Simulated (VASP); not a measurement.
# BAs in VASP: settings compared

BAs is run at these levels: r2SCAN, PBE; tasks: single point, molecular dynamics.

Program: VASP 6.6.1. These are calculated values, not measurements. Logs are shortened: lines on timing, memory, paths and dates and some standing lists are left out, and cuts for length are marked.

### Step 1. The cell of the first run

The typed cell holds 16 atoms: a = 6.772 Å, b = 6.772 Å, c = 6.772 Å, α = 60.00°, β = 60.00°, γ = 60.00°.

### Step 2. Single point, r2SCAN

POSCAR reads:

```
BAs
1.0
    0.0000000000      4.7883240000      4.7883240000
    4.7883240000      0.0000000000      4.7883240000
    4.7883240000      4.7883240000      0.0000000000
B As
8 8
Direct
   -0.0111886748      0.0029102041      0.0039930464
   -0.0013155960     -0.0009359225      0.5049688576
   -0.0025277112      0.4978216804      0.0064317912
   -0.0016528748      0.5044649234      0.4991519997
    0.4983950543      0.0027489786     -0.0034841001
    0.4910993909      0.0076053751      0.5025148674
    0.4986915046      0.5001483818     -0.0023366213
    0.5044238861      0.5093913862      0.4965230005
    0.1245967274      0.1250394710      0.1248646708
    0.1180110201      0.1261714955      0.6299577890
    0.1241034441      0.6289189077      0.1242158008
    0.1255690927      0.6278861873      0.6291912369
    0.6173996371      0.1297440399      0.1241105447
    0.6236368926      0.1338613469      0.6196087608
    0.6144104910      0.6317806606      0.1204762877
    0.6313402142      0.6276188704      0.6175222270
```

INCAR.step1 reads:

```
SYSTEM = BAs
ALGO = Normal
EDIFF = 1E-4
ENCUT = 520
GGA = PE
ISMEAR = -1
LASPH = .TRUE.
LCHARG = .FALSE.
LREAL = Auto
LWAVE = .TRUE.
NBANDS = 46
NELM = 60
PREC = Accurate
SIGMA = 0.02
```

INCAR.step2 reads:

```
SYSTEM = BAs
ALGO = Normal
EDIFF = 1E-7
ENCUT = 520
ISIF = 2
ISMEAR = -1
ISTART = 1
LASPH = .TRUE.
LCHARG = .FALSE.
LMIXTAU = .TRUE.
LREAL = Auto
LWAVE = .FALSE.
METAGGA = R2SCAN
NBANDS = 46
NELM = 60
PREC = Accurate
SIGMA = 0.02
```

KPOINTS reads:

```
k-points
0
G
  2 2 2
  0 0 0
```

Potentials or basis: VASP PAW PBE potentials, release 64 (B, As).

Run with:

```console
$ cat potpaw_PBE.64/B/POTCAR potpaw_PBE.64/As/POTCAR > POTCAR
$ cp INCAR.step1 INCAR
$ mpirun -np 1 vasp_std > vasp.out
$ cp INCAR.step2 INCAR
$ mpirun -np 1 vasp_std > vasp.out
```

OUTCAR:

```text
SYSTEM = BAs
   EDIFF = 1E-7
   ENCUT = 520
   ISIF = 2
   ISMEAR = -1
   ISTART = 1
   LASPH = .TRUE.
   LREAL = Auto
   METAGGA = R2SCAN
   NELM = 60
   PREC = Accurate

 ion  position               nearest neighbor table
   1  0.989  0.003  0.004-  13 2.05  10 2.07  11 2.07   9 2.10
   2  0.999  0.999  0.505-  12 2.05  10 2.05  14 2.07   9 2.10
   3  0.997  0.498  0.006-   9 2.06  11 2.08  12 2.09  15 2.12
   4  0.998  0.504  0.499-  16 2.03  11 2.07  10 2.09  12 2.10
   5  0.498  0.003  0.997-  15 2.05  13 2.07   9 2.07  14 2.08
   6  0.491  0.008  0.503-  10 2.06  14 2.08  13 2.09  16 2.10
[... 8 lines left out ...]
  15  0.614  0.632  0.120-   7 2.05   5 2.05   8 2.08   3 2.12
  16  0.631  0.628  0.618-   8 2.02   4 2.03   7 2.10   6 2.10

  LATTYP: Found a face centered cubic cell.
 ALAT       =     9.5766480000

  Lattice vectors:

 A1 = (   0.0000000000,   4.7883240000,   4.7883240000)
 A2 = (   4.7883240000,   0.0000000000,   4.7883240000)
 A3 = (   4.7883240000,   4.7883240000,   0.0000000000)

Analysis of symmetry for initial positions (statically):
=====================================================================
 Subroutine PRICEL returns:
 Original cell was already a primitive cell.

 Routine SETGRP: Setting up the symmetry group for a
 face centered cubic supercell.

 Subroutine GETGRP returns: Found  1 space group operations
 (whereof  1 operations were pure point group operations)
 out of a pool of 48 trial point group operations.

The static configuration has the point symmetry C_1 .

Analysis of symmetry for dynamics (positions and initial velocities):
=====================================================================
 Subroutine PRICEL returns:
 Original cell was already a primitive cell.

 Routine SETGRP: Setting up the symmetry group for a
 face centered cubic supercell.

 Subroutine GETGRP returns: Found  1 space group operations
 (whereof  1 operations were pure point group operations)
 out of a pool of 48 trial point group operations.

The dynamic configuration has the point symmetry C_1 .

 Subroutine INISYM returns: Found  1 space group operations
 (whereof  1 operations are pure point group operations),
 and found     1 'primitive' translations

----------------------------------------------------------------------------------------

                                     Primitive cell

  volume of cell :     219.5738

  direct lattice vectors                    reciprocal lattice vectors
     0.000000000  4.788324000  4.788324000    -0.104420670  0.104420670  0.104420670
     4.788324000  0.000000000  4.788324000     0.104420670 -0.104420670  0.104420670
     4.788324000  4.788324000  0.000000000     0.104420670  0.104420670 -0.104420670

  length of vectors
     6.771712742  6.771712742  6.771712742     0.180861906  0.180861906  0.180861906

  position of ions in fractional coordinates (direct lattice)
     0.988811325  0.002910204  0.003993046
     0.998684404  0.999064078  0.504968858
     0.997472289  0.497821680  0.006431791
     0.998347125  0.504464923  0.499152000
     0.498395054  0.002748979  0.996515900
     0.491099391  0.007605375  0.502514867
[... 8 lines left out ...]
     0.614410491  0.631780661  0.120476288
     0.631340214  0.627618870  0.617522227

  ion indices of the primitive-cell ions
   primitive index   ion index
                 1           1
                 2           2
                 3           3
                 4           4
                 5           5
                 6           6
[... 8 lines left out ...]
                15          15
                16          16

----------------------------------------------------------------------------------------

 KPOINTS: k-points

Automatic generation of k-mesh.
 Grid dimensions read from file:
 generate k-points for:    2    2    2

 Generating k-lattice:

  Cartesian coordinates                     Fractional coordinates (reciprocal lattice)
    -0.052210335  0.052210335  0.052210335     0.500000000  0.000000000  0.000000000
     0.052210335 -0.052210335  0.052210335     0.000000000  0.500000000  0.000000000
     0.052210335  0.052210335 -0.052210335     0.000000000  0.000000000  0.500000000

  Length of vectors
     0.090430953  0.090430953  0.090430953

  Shift w.r.t. Gamma in fractional coordinates (k-lattice)
     0.000000000  0.000000000  0.000000000

 Subroutine IBZKPT returns following result:
 ===========================================

 Found      8 irreducible k-points:

 Following reciprocal coordinates:
            Coordinates               Weight
  0.000000  0.000000  0.000000      1.000000
  0.500000  0.000000  0.000000      1.000000
  0.000000  0.500000  0.000000      1.000000
  0.000000  0.000000  0.500000      1.000000
  0.500000  0.500000  0.500000      1.000000
  0.500000  0.500000  0.000000      1.000000
  0.000000  0.500000  0.500000      1.000000
  0.500000  0.000000  0.500000      1.000000
   k-points           NKPTS =      8   k-points in BZ     NKDIM =      8   number of bands    NBANDS=     46
   number of dos      NEDOS =    301   number of ions     NIONS =     16
   total plane-waves  NPLWV = 125000
   dimension x,y,z NGX =    50 NGY =   50 NGZ =   50
   dimension x,y,z NGXF=   100 NGYF=  100 NGZF=  100
   ions per type =               8   8
   NGX,Y,Z   is equivalent  to a cutoff of  12.28, 12.28, 12.28 a.u.
   NGXF,Y,Z  is equivalent  to a cutoff of  24.55, 24.55, 24.55 a.u.
 SYSTEM =  BAs
   PREC   = accura    normal or accurate (medium, high low for compatibility)
   ISTART =      1    job   : 0-new  1-cont  2-samecut
   ICHARG =      0    charge: 1-file 2-atom 10-const
   ISPIN  =      1    spin polarized calculation?
   LNONCOLLINEAR =      F non collinear calculations
   LSORBIT =      F    spin-orbit coupling
   LASPH  =      T    aspherical Exc in radial PAW
   ENCUT  =  520.0 eV  38.22 Ry    6.18 a.u.  12.59 12.59 12.59*2*pi/ulx,y,z
   NELM   =     60;   NELMIN=  2; NELMDL=  0     # of ELM steps
   EDIFF  = 0.1E-06   stopping-criterion for ELM
   LREAL  =      T    real-space projection
   EDIFFG = 0.1E-05   stopping-criterion for IOM
   NSW    =      0    number of steps for IOM
   IBRION =     -1    ionic relax: 0-MD 1-quasi-New 2-CG
   NFREE  =      0    steps in history (QN), initial steepest desc. (CG)
   ISIF   =      2    stress and relaxation
   ISYM   =      2    0-nonsym 1-usesym 2-fastsym
   POTIM  = 0.5000    time-step for ionic-motion
   TEBEG  =    0.0;   TEEND  =   0.0 temperature during run
   PSTRESS=    0.0 pullay stress
   NELECT =      64.0000    total number of electrons
   NUPDOWN=      -1.0000    fix difference up-down
   EMIN   =  10.00;   EMAX   =-10.00  energy-range for DOS
   EFERMI =   0.00;   METHOD = LEGACY
   ISMEAR =    -1;   SIGMA  =   0.02  broadening in eV -4-tet -1-fermi 0-gaus
   EFERMI_NEDOS =   21; number of points for ismear=-14 and -15
   IALGO  =     38    algorithm
   IMIX   =      4    mixing-type and parameters
     AMIX     =   0.40;   BMIX     =  1.00
     AMIX_MAG =   1.60;   BMIX_MAG =  1.00
  volume/ion in A,a.u.               =      13.72        92.61
  Fermi-wavevector in a.u.,A,eV,Ry     =   1.085445  2.051194 16.030270  1.178192
  Thomas-Fermi vector in A             =   2.221559
   LORBIT       =      0    0 simple, 1 ext, 2 COOP (PROOUT), +10 PAW based schemes
   METAGGA = R2SCAN    functional components
   LHFCALC =     F    Hartree Fock is set to
   AEXX    =    0.0000 exact exchange contribution
   IVDW    =     0    specifies the selected vdW correction
   LEPSILON=     F    determine dielectric tensor
   LRPA    =     F    only Hartree local field effects (RPA)
 non-spin polarized calculation
  energy-cutoff  :      520.00
  volume of cell :      219.57
 maximum number of plane-waves:      5961
   NGX = 25   NGY = 25   NGZ = 25

 number of electron      64.0000001 magnetization

 Free energy of the ion-electron system (eV)
  ---------------------------------------------------
  ext. energy  EPLUGINS =         0.00000000
  ---------------------------------------------------
  free energy    TOTEN  =      -176.47611305 eV

  energy without entropy =     -176.47611305  energy(sigma->0) =     -176.47611305

 E-fermi :   6.5363     XC(G=0): -11.0835

 val. band max:        6.0803097331   @ k =   0.0000   0.0000   0.0000
 cond. band min:       7.4784701283   @ k =   0.0000   0.0000   0.0000
 fundamental gap:      1.3981603952
 Fermi energy:         6.5363230583

 k-point     1 :       0.0000    0.0000    0.0000
  band No.  band energies     occupation
      1     -10.1217      2.00000
      2      -7.1549      2.00000
      3      -7.1399      2.00000
      4      -7.1179      2.00000
      5      -7.0861      2.00000
      6      -5.7128      2.00000
[... 36 lines left out ...]
     43       9.3292      0.00000
     44       9.4400      0.00000

 k-point     2 :       0.5000    0.0000    0.0000
  band No.  band energies     occupation
      1      -9.1077      2.00000
      2      -9.0451      2.00000
      3      -6.8113      2.00000
      4      -6.7244      2.00000
      5      -6.6886      2.00000
      6      -6.6680      2.00000
[... 36 lines left out ...]
     43      10.9070      0.00000
     44      11.0242      0.00000

 k-point     3 :       0.0000    0.5000    0.0000
  band No.  band energies     occupation
      1      -9.0793      2.00000
      2      -9.0732      2.00000
      3      -6.8025      2.00000
      4      -6.7506      2.00000
      5      -6.6826      2.00000
      6      -6.6805      2.00000
[... 224 lines left out ...]
     43      12.3051      0.00000
     44      12.3435      0.00000

 k-point     8 :       0.5000    0.0000    0.5000
  band No.  band energies     occupation
      1      -8.7530      2.00000
      2      -8.6808      2.00000
      3      -7.5784      2.00000
      4      -7.4902      2.00000
      5      -7.4721      2.00000
      6      -7.3990      2.00000
[... 36 lines left out ...]
     43      12.3007      0.00000
     44      12.3257      0.00000
 [bands above 44 left out]

------------------------ aborting loop because EDIFF is reached ----------------------------------------

  FORCE on cell =-STRESS in cart. coord.  units (eV):
  Direction    XX          YY          ZZ          XY          YZ          ZX
  --------------------------------------------------------------------------------------
  -------------------------------------------------------------------------------------
  Total        0.7694874      0.7196287      0.7353517     -0.3102782      0.3963840      0.4749834
  in kB        5.6147644      5.2509571      5.3656839     -2.2640251      2.8923185      3.4658397
  external PRESSURE =       5.4104684 kB  Pullay stress =       0.0000000 kB

 VOLUME and BASIS-vectors are now :
 -----------------------------------------------------------------------------
  energy-cutoff  :      520.00
  volume of cell :      219.57
      direct lattice vectors                 reciprocal lattice vectors
     0.000000000  4.788324000  4.788324000    -0.104420670  0.104420670  0.104420670
     4.788324000  0.000000000  4.788324000     0.104420670 -0.104420670  0.104420670
     4.788324000  4.788324000  0.000000000     0.104420670  0.104420670 -0.104420670

 POSITION                                       TOTAL-FORCE (eV/Angst)
 -----------------------------------------------------------------------------------
      0.03306      4.75387      4.74868        -0.070061      0.336822      0.428527
      7.20180      7.19998      9.56587        -0.150681     -0.420162      0.184504
      2.41453      4.80702      7.15995         0.111875     -0.491879      0.126415
      4.80564      7.17051      7.19595        -0.191012      0.528590      0.322347
      4.78480      7.15812      2.39964         0.059338     -0.334844      0.098901
      2.44262      4.75775      2.38796        -0.417930      0.169762      0.148369
[... 8 lines left out ...]
      3.60205      3.51888      5.96717        -0.194819      1.084637      0.488701
      5.96214      5.97996      6.02830         1.009387     -0.105564     -0.071410
 -----------------------------------------------------------------------------------
    total drift:                                0.001286     -0.006267     -0.003217

  FREE ENERGIE OF THE ION-ELECTRON SYSTEM (eV)
  ---------------------------------------------------
  free  energy   TOTEN  =      -176.4761130516 eV

  energy  without entropy=     -176.4761130515  energy(sigma->0) =     -176.47611305
```

Wall time 11 min (1 thread of Intel Xeon Platinum 8259CL at 2.50GHz (Skylake/Cascade Lake), shared host); peak memory 0.37 GiB.

What came out:

- Free energy: -176.4761 eV
- Pressure: 0.5 GPa
- Largest force: 1.205 eV/Å
- Band gap on the k mesh: 1.40 eV

Forces in eV/Å, atoms in the order of the input:
```
B   -0.070  0.337  0.429
B   -0.151 -0.420  0.185
B    0.112 -0.492  0.126
B   -0.191  0.529  0.322
B    0.059 -0.335  0.099
B   -0.418  0.170  0.148
B   -0.024 -0.442  0.189
B   -0.320 -0.578 -0.645
As   0.255 -0.062 -0.337
As   0.145 -0.086  0.320
As  -0.058 -0.125 -0.407
As  -0.257  0.043 -0.302
As   0.117  0.325 -0.304
As  -0.016  0.157 -0.242
As  -0.195  1.085  0.489
As   1.009 -0.106 -0.071
```

Stress tensor (GPa, compression positive):
```
 0.56 -0.23  0.35
-0.23  0.53  0.29
 0.35  0.29  0.54
```

Caveat: the k points lie up to 0.57 Å⁻¹ apart; the PAW data sets were made with another functional, which shifts forces and pressure a little.

(Part 1 of 2 ends here.)
